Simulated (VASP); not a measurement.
# In (Fmmm) in VASP: single point with PBE

Aim: the single point of In with PBE.

Program: VASP 6.6.1. These are calculated values, not measurements. Logs are shortened: lines on timing, memory, paths and dates and some standing lists are left out, and cuts for length are marked.

## (1) The cell of the first run

Symmetry: Fmmm, No. 69, orthorhombic system. The conventional cell has a = 4.449 Å, b = 4.603 Å, c = 4.986 Å, α = 90.00°, β = 90.00°, γ = 90.00°. In (site symmetry mmm) has 12 In at 3.20 to 3.39 Å within 4.2 Å.

## (2) Single point, PBE (engineering shear strain xy -0.0800, normal strain along z -0.0700)

Input file INCAR:

```
SYSTEM = In
PREC = Accurate
ENCUT = 520
EDIFF = 1E-7
ISMEAR = 0
SIGMA = 0.15
LREAL = .False.
LASPH = .True.
NELM = 60
ALGO = Fast
ISIF = 2
LWAVE = .False.
LCHARG = .True.
GGA = PE
LELF = .True.
LVHAR = .True.
NBANDS = 12
```

Input file KPOINTS:

```
Automatic mesh
0
Gamma
  18 18 18
  0 0 0
```

Input file POSCAR:

```
In
1.0
   -1.7629112478      1.7629112478      2.2246466866
    1.7629112478     -1.7629112478      2.2246466866
    1.6273026902      1.6273026902     -2.2246466866
In
1
Direct
    0.0000000000      0.0000000000      0.0000000000
```

Potentials or basis: VASP PAW PBE potentials, release 64 (In_d).

Run with:

```
> cat potpaw_PBE.64/In_d/POTCAR > POTCAR
> mpirun -np 1 vasp_std > vasp.out
```

OUTCAR:

```text
SYSTEM = In
   PREC = Accurate
   ENCUT = 520
   EDIFF = 1E-7
   ISMEAR = 0
   LREAL = .False.
   LASPH = .True.
   NELM = 60
   ISIF = 2
   GGA = PE

 ion  position               nearest neighbor table
   1  0.000  0.000  0.000-

  LATTYP: Found a face centered orthorhombic cell.
 ALAT       =     4.4492933732
 B/A-ratio  =     1.0344804631
 C/A-ratio  =     1.1206871684

  Lattice vectors:

 A1 = (  -0.1356085576,   3.3902139380,   0.0000000000)
 A2 = (  -1.7629112478,   1.7629112478,   2.2246466866)
 A3 = (   1.6273026902,   1.6273026902,   2.2246466866)

Analysis of symmetry for initial positions (statically):
=====================================================================
 Subroutine PRICEL returns:
 Original cell was already a primitive cell.

 Routine SETGRP: Setting up the symmetry group for a
 face centered orthorhombic supercell.

 Subroutine GETGRP returns: Found  8 space group operations
 (whereof  8 operations were pure point group operations)
 out of a pool of  8 trial point group operations.

The static configuration has the point symmetry D_2h.

Analysis of symmetry for dynamics (positions and initial velocities):
=====================================================================
 Subroutine PRICEL returns:
 Original cell was already a primitive cell.

 Routine SETGRP: Setting up the symmetry group for a
 face centered orthorhombic supercell.

 Subroutine GETGRP returns: Found  8 space group operations
 (whereof  8 operations were pure point group operations)
 out of a pool of  8 trial point group operations.

The dynamic configuration has the point symmetry D_2h.

 Subroutine INISYM returns: Found  8 space group operations
 (whereof  8 operations are pure point group operations),
 and found     1 'primitive' translations

----------------------------------------------------------------------------------------

                                     Primitive cell

  volume of cell :      25.5282

  direct lattice vectors                    reciprocal lattice vectors
    -1.762911248  1.762911248  2.224646687     0.011817574  0.295439339  0.224754791
     1.762911248 -1.762911248  2.224646687     0.295439339  0.011817574  0.224754791
     1.627302690  1.627302690 -2.224646687     0.307256912  0.307256912  0.000000000

  length of vectors
     3.341371727  3.341371727  3.200825045     0.371401096  0.371401096  0.434526893

  position of ions in fractional coordinates (direct lattice)
     0.000000000  0.000000000  0.000000000

  ion indices of the primitive-cell ions
   primitive index   ion index
                 1           1

----------------------------------------------------------------------------------------

 KPOINTS: Automatic mesh

Automatic generation of k-mesh.
 Grid dimensions read from file:
 generate k-points for:   18   18   18

 Generating k-lattice:

  Cartesian coordinates                     Fractional coordinates (reciprocal lattice)
     0.000656532  0.016413297  0.012486377     0.055555556  0.000000000  0.000000000
     0.016413297  0.000656532  0.012486377     0.000000000  0.055555556  0.000000000
     0.017069828  0.017069828  0.000000000     0.000000000  0.000000000  0.055555556

  Length of vectors
     0.020633394  0.020633394  0.024140383

  Shift w.r.t. Gamma in fractional coordinates (k-lattice)
     0.000000000  0.000000000  0.000000000

 Subroutine IBZKPT returns following result:
 ===========================================

 Found    865 irreducible k-points:

 Following reciprocal coordinates:
            Coordinates               Weight
  0.000000  0.000000  0.000000      1.000000
  0.055556  0.000000 -0.000000      8.000000
  0.111111  0.000000 -0.000000      8.000000
  0.166667  0.000000  0.000000      8.000000
  0.222222  0.000000  0.000000      8.000000
  0.277778  0.000000 -0.000000      8.000000
[... 16 lines left out ...]
 -0.277778  0.055556 -0.000000      8.000000
 -0.222222  0.055556 -0.000000      8.000000
 [... further k-points ...]
   k-points           NKPTS =    865   k-points in BZ     NKDIM =    865   number of bands    NBANDS=     12
   number of dos      NEDOS =    301   number of ions     NIONS =      1
   total plane-waves  NPLWV =  18816
   dimension x,y,z NGX =    28 NGY =   28 NGZ =   24
   dimension x,y,z NGXF=    56 NGYF=   56 NGZF=   48
   ions per type =               1
   NGX,Y,Z   is equivalent  to a cutoff of  13.93, 13.93, 12.47 a.u.
   NGXF,Y,Z  is equivalent  to a cutoff of  27.86, 27.86, 24.93 a.u.
 SYSTEM =  In
   PREC   = accura    normal or accurate (medium, high low for compatibility)
   ISTART =      0    job   : 0-new  1-cont  2-samecut
   ICHARG =      2    charge: 1-file 2-atom 10-const
   ISPIN  =      1    spin polarized calculation?
   LNONCOLLINEAR =      F non collinear calculations
   LSORBIT =      F    spin-orbit coupling
   LASPH  =      T    aspherical Exc in radial PAW
   ENCUT  =  520.0 eV  38.22 Ry    6.18 a.u.   6.21  6.21  5.95*2*pi/ulx,y,z
   NELM   =     60;   NELMIN=  2; NELMDL= -5     # of ELM steps
   EDIFF  = 0.1E-06   stopping-criterion for ELM
   LREAL  =      F    real-space projection
   EDIFFG = 0.1E-05   stopping-criterion for IOM
   NSW    =      0    number of steps for IOM
   IBRION =     -1    ionic relax: 0-MD 1-quasi-New 2-CG
   NFREE  =      0    steps in history (QN), initial steepest desc. (CG)
   ISIF   =      2    stress and relaxation
   ISYM   =      2    0-nonsym 1-usesym 2-fastsym
   POTIM  = 0.5000    time-step for ionic-motion
   TEBEG  =    0.0;   TEEND  =   0.0 temperature during run
   PSTRESS=    0.0 pullay stress
   NELECT =      13.0000    total number of electrons
   NUPDOWN=      -1.0000    fix difference up-down
   EMIN   =  10.00;   EMAX   =-10.00  energy-range for DOS
   EFERMI =   0.00;   METHOD = LEGACY
   ISMEAR =     0;   SIGMA  =   0.15  broadening in eV -4-tet -1-fermi 0-gaus
   EFERMI_NEDOS =   21; number of points for ismear=-14 and -15
   IALGO  =     68    algorithm
   IMIX   =      4    mixing-type and parameters
     AMIX     =   0.40;   BMIX     =  1.00
     AMIX_MAG =   1.60;   BMIX_MAG =  1.00
  volume/ion in A,a.u.               =      25.53       172.27
  Fermi-wavevector in a.u.,A,eV,Ry     =   1.307322  2.470481 23.253603  1.709092
  Thomas-Fermi vector in A             =   2.438065
   LORBIT       =      0    0 simple, 1 ext, 2 COOP (PROOUT), +10 PAW based schemes
   GGA     = PE    functional components
   LHFCALC =     F    Hartree Fock is set to
   AEXX    =    0.0000 exact exchange contribution
   IVDW    =     0    specifies the selected vdW correction
   LEPSILON=     F    determine dielectric tensor
   LRPA    =     F    only Hartree local field effects (RPA)
 non-spin polarized calculation
 RMM-DIIS sequential band-by-band and
 Gauss-broadening in eV      SIGMA  =   0.15
  energy-cutoff  :      520.00
  volume of cell :       25.53
 maximum number of plane-waves:       706
 NGX is ok and might be reduce to    28

 number of electron      13.0000003 magnetization

 Free energy of the ion-electron system (eV)
  ---------------------------------------------------
  ext. energy  EPLUGINS =         0.00000000
  ---------------------------------------------------
  free energy    TOTEN  =        -2.54345930 eV

  energy without entropy =       -2.53872956  energy(sigma->0) =       -2.54109443

 E-fermi :   7.7994     XC(G=0): -10.3701

 val. band max:        7.7904074869   @ k =  -0.1111   0.3333   0.1111
 cond. band min:       7.8017947706   @ k =   0.2222   0.2222   0.2778
 fundamental gap:      0.0113872837
 Fermi energy:         7.7994059484

 k-point     1 :       0.0000    0.0000    0.0000
  band No.  band energies     occupation
      1      -6.9614      2.00000
      2      -6.8313      2.00000
      3      -6.7905      2.00000
      4      -6.7598      2.00000
      5      -6.6096      2.00000
      6      -1.9117      2.00000
      7      18.5345      0.00000
      8      18.6211      0.00000
      9      18.7987      0.00000
     10      19.4886      0.00000
     11      21.9987      0.00000
     12      22.1731      0.00000

 k-point     2 :       0.0556    0.0000   -0.0000
  band No.  band energies     occupation
      1      -6.9554      2.00000
      2      -6.8289      2.00000
      3      -6.7887      2.00000
      4      -6.7583      2.00000
      5      -6.6122      2.00000
      6      -1.8426      2.00000
      7      17.6832      0.00000
      8      18.4967      0.00000
      9      18.5297      0.00000
     10      19.3651      0.00000
     11      22.1620      0.00000
     12      22.3413      0.00000

 k-point     3 :       0.1111    0.0000   -0.0000
  band No.  band energies     occupation
      1      -6.9403      2.00000
      2      -6.8268      2.00000
      3      -6.7823      2.00000
      4      -6.7498      2.00000
      5      -6.6188      2.00000
      6      -1.6343      2.00000
      7      15.8469      0.00000
      8      18.0154      0.00000
      9      18.2986      0.00000
     10      19.3337      0.00000
     11      21.5122      0.00000
     12      22.9708      0.00000

 k-point     4 :       0.1667    0.0000    0.0000
  band No.  band energies     occupation
      1      -6.9242      2.00000
      2      -6.8342      2.00000
      3      -6.7697      2.00000
      4      -6.7264      2.00000
      5      -6.6254      2.00000
      6      -1.2840      2.00000
      7      13.8909      0.00000
      8      17.4085      0.00000
      9      18.0573      0.00000
     10      19.3330      0.00000
     11      20.8414      0.00000
     12      23.4381      0.00000

 k-point     5 :       0.2222    0.0000    0.0000
  band No.  band energies     occupation
      1      -6.9145      2.00000
      2      -6.8511      2.00000
      3      -6.7590      2.00000
      4      -6.6852      2.00000
      5      -6.6244      2.00000
      6      -0.7887      2.00000
      7      11.9738      0.00000
      8      16.8036      0.00000
      9      17.8272      0.00000
     10      19.3337      0.00000
     11      20.2620      0.00000
     12      23.0418      0.00000
[... 228 lines left out ...]
      1      -6.9313      2.00000
      2      -6.8944      2.00000
      3      -6.7647      2.00000
      4      -6.5746      2.00000
      5      -6.5544      2.00000
      6       1.2243      2.00000
      7       7.5167      1.99231
      8      15.1632      0.00000
      9      16.7376      0.00000
     10      18.6710      0.00000
     11      19.8784      0.00000
     12      22.2947      0.00000

 k-point    22 :      -0.3333    0.0556    0.0000
  band No.  band energies     occupation
      1      -6.9314      2.00000
      2      -6.8731      2.00000
      3      -6.7535      2.00000
      4      -6.6237      2.00000
      5      -6.5763      2.00000
      6       0.3536      2.00000
      7       9.1714      0.00000
      8      15.7087      0.00000
      9      16.7509      0.00000
     10      18.6864      0.00000
     11      19.9248      0.00000
     12      22.8487      0.00000

 k-point    23 :      -0.2778    0.0556   -0.0000
  band No.  band energies     occupation
      1      -6.9350      2.00000
      2      -6.8502      2.00000
      3      -6.7473      2.00000
      4      -6.6746      2.00000
      5      -6.5956      2.00000
      6      -0.3734      2.00000
      7      10.9399      0.00000
      8      16.3559      0.00000
      9      16.8661      0.00000
     10      18.7840      0.00000
     11      20.0099      0.00000
     12      23.4601      0.00000

 k-point    24 :      -0.2222    0.0556   -0.0000
  band No.  band energies     occupation
      1      -6.9438      2.00000
      2      -6.8289      2.00000
      3      -6.7517      2.00000
      4      -6.7179      2.00000
      5      -6.6065      2.00000
      6      -0.9542      2.00000
      7      12.8054      0.00000
      8      16.9921      0.00000
      9      17.1454      0.00000
     10      18.9687      0.00000
     11      20.1078      0.00000
     12      23.4721      0.00000

 [... further k-points ...]
[... 5 lines left out ...]
  --------------------------------------------------------------------------------------
  -------------------------------------------------------------------------------------
  Total        0.4861081      0.4861081      0.5266129      0.0245246      0.0000000      0.0000000
  in kB       30.5086949     30.5086949     33.0508223      1.5391937      0.0000000      0.0000000
  external PRESSURE =      31.3560707 kB  Pullay stress =       0.0000000 kB

 VOLUME and BASIS-vectors are now :
 -----------------------------------------------------------------------------
  energy-cutoff  :      520.00
  volume of cell :       25.53
      direct lattice vectors                 reciprocal lattice vectors
    -1.762911248  1.762911248  2.224646687     0.011817574  0.295439339  0.224754791
     1.762911248 -1.762911248  2.224646687     0.295439339  0.011817574  0.224754791
     1.627302690  1.627302690 -2.224646687     0.307256912  0.307256912  0.000000000

 POSITION                                       TOTAL-FORCE (eV/Angst)
 -----------------------------------------------------------------------------------
      0.00000      0.00000      0.00000         0.000000      0.000000      0.000000
 -----------------------------------------------------------------------------------
    total drift:                                0.000000      0.000000     -0.000000

  FREE ENERGIE OF THE ION-ELECTRON SYSTEM (eV)
  ---------------------------------------------------
  free  energy   TOTEN  =        -2.5434592998 eV

  energy  without entropy=       -2.5387295618  energy(sigma->0) =       -2.54109443
```

Wall time 6.2 min (1 thread of Oxide Virtual Turin-like, shared host); peak memory 0.32 GiB.

What came out:

| Item | Value |
| --- | --- |
| Free energy | -2.5435 eV |
| Pressure | 3.1 GPa |
| Band gap on the k mesh | zero (an odd number of electrons rules out a gap without spin polarisation) |

Stress tensor (GPa, compression positive):
```
3.05 0.15 0.00
0.15 3.05 0.00
0.00 0.00 3.31
```

Caveat: the cell differs from its parent crystal (engineering shear strain xy -0.0800, normal strain along z -0.0700); the cell stands under pressure; spin-orbit coupling is left out, which moves the levels of the heavy elements.
